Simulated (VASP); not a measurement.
## BaO: relaxation of cell and atoms with PBE+D3(BJ)

BaO:

```
CELL_PARAMETERS angstrom
0.00000 2.78666 2.78666
2.78666 0.00000 2.78666
2.78666 2.78666 0.00000
ATOMIC_POSITIONS crystal
Ba 0.00000 0.00000 0.00000
O 0.50000 0.50000 0.50000
```

| Item | Value |
| --- | --- |
| Program | VASP 6.6.1 |
| Task | relaxation of cell and atoms |
| Functional | PBE |
| Dispersion | D3(BJ) |
| Potentials or basis | VASP PAW PBE potentials, release 64 (Ba_sv, O_h) |
| Cutoff | 1340 eV |
| k mesh | 8 × 8 × 8 |
| Occupations | gaussian, width 0.02 eV |
| Spin | no spin polarisation |
| Dipole correction | no |
| Further INCAR settings | ALGO = Normal; EDIFF = 1e-07; IBRION = 2; EDIFFG = -0.005; NSW = 70; ISIF = 3 |

* Relaxed volume: 21.59 Å³/atom
* Relaxed cell: a = 3.938 Å, b = 3.938 Å, c = 3.938 Å, α = 60.00°, β = 60.00°, γ = 60.00°
* Space group after relaxing (to 0.1 Å): Fm-3m (No. 225)
* Energy gained by relaxing: 0.0 meV/atom
* Ionic steps: 3
* Pressure after relaxing: 0.0 GPa
* Band gap on the k mesh: 2.03 eV
* Dispersion energy per atom: -0.223 eV

Final structure:
```
Ba O
1.0
     0.00000    2.78440    2.78440
     2.78440    0.00000    2.78440
     2.78440    2.78440    0.00000
Ba O
1 1
Cartesian
  0.0000 0.0000 0.0000
  2.7844 2.7844 2.7844
```

Levels at points of the mesh, in eV from the valence-band top:
```tsv
k point	band 6	band 7	band 8	band 9	band 10	band 11
(0.00, 0.00, 0.00)	-0.30	-0.30	-0.30	3.48	4.69	4.69
(0.50, 0.00, 0.00)	-1.93	-1.40	-1.40	4.91	7.11	7.11
(0.50, 0.50, 0.00)	-0.13	-0.13	0.00	2.03	5.91	8.82
```

Wall time 8.1 min on 1 thread of AMD EPYC 7571, with other jobs on the host, peak memory 0.37 GiB.

Caveat: spin-orbit coupling is left out, which moves the levels of the heavy elements. A k mesh can miss the band edges.
